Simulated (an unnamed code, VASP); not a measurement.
**Two plane-wave programs on Si**

POSCAR

```
Si
1.0
    2.7150000000      2.7150000000      0.0000000000
   -2.7150000000      2.7150000000      0.0000000000
    0.0000000000      0.0000000000      5.4300000000
Si
4
Direct
    0.0000000000      0.0000000000      0.0000000000
    0.0000000000      0.5000000000      0.7500000000
    0.5000000000      0.0000000000      0.2500000000
    0.5000000000      0.5000000000      0.5000000000
```

File INCAR.step1:

```
SYSTEM = Si
PREC = Accurate ; ENCUT = 600
ISMEAR = 0 ; SIGMA = 0.03
LREAL = .FALSE. ; LASPH = .TRUE.
NELM = 80 ; GGA = PE
ALGO = Normal ; EDIFF = 1E-4
LWAVE = .TRUE. ; LCHARG = .FALSE.
```

The input INCAR.step2:

```
SYSTEM = Si
PREC = Accurate ; ENCUT = 600
EDIFF = 1E-6 ; ISMEAR = 0
SIGMA = 0.03 ; LREAL = .FALSE.
LASPH = .TRUE. ; NELM = 80
ALGO = Normal ; ISIF = 3
LWAVE = .FALSE. ; LCHARG = .FALSE.
METAGGA = R2SCAN ; LMIXTAU = .TRUE.
IBRION = 2 ; NSW = 80
EDIFFG = -0.002 ; ISTART = 1
```

File KPOINTS:

```
Automatic mesh
0
G
  10 10 7
  0 0 0
```

Input for the unnamed code:

```yaml
crystal:
  lattice:
    - [2.715, 2.715, 0.0]
    - [-2.715, 2.715, 0.0]
    - [0.0, 0.0, 5.43]
  atoms:
    - { symbol: Si, position: [0.0, 0.0, 0.0] }
    - { symbol: Si, position: [0.0, 0.5, 0.75] }
    - { symbol: Si, position: [0.5, 0.0, 0.25] }
    - { symbol: Si, position: [0.5, 0.5, 0.5] }
scf:
  occupations: { method: gaussian, width: 0.03 }
output:
  forces: true
  stress: true
hamiltonian:
  xc: r2scan
kpoints:
  mp_grid: { grid: [10, 10, 7] }
relax:
  f_tol: 0.002
  cell: { stress_tol: 0.02 }
```

Alike in both runs: task relaxation of cell and atoms; functional r2SCAN; k mesh 10 × 10 × 7; occupations gaussian, width 0.03 eV; no spin polarisation.

|  | VASP | unnamed code |
| --- | --- | --- |
| version | VASP 6.6.1 | unnamed code |
| potentials or method | VASP PAW PBE potentials, release 64 (Si) | scalar-relativistic, plane waves, PAW |
| plane-wave cutoff (eV) | 600 | 500 |
| valence electrons in the cell | 16 | 16 |

VASP gave:

```
relaxed volume (Å³/atom)                                                      : 20.12
relaxed length of the cell vector where the two differ most in proportion (Å) : 3.847
```

Question: Estimate the unnamed code's values.

Answer: Relaxed volume (Å³/atom): 20.17; relaxed length of the cell vector where the two differ most in proportion (Å): 3.850.

VASP's potentials were made for PBE, not for r2SCAN.

Cost of the runs:

- unnamed code: 5.7 s of wall time on 4 threads of an Intel Xeon Platinum 8488C (Sapphire Rapids), started by `dft run input.yaml --threads 4 --pin off --max-ram 8192MiB --backend cpu --events-out ev --progress --plain --runs-dir out`.

Each run was timed once on a host shared with other jobs, which can slow it. The unnamed code's time covers its whole relaxation, of 4 steps. The unnamed code was a development build. These times show the scale of the cost.
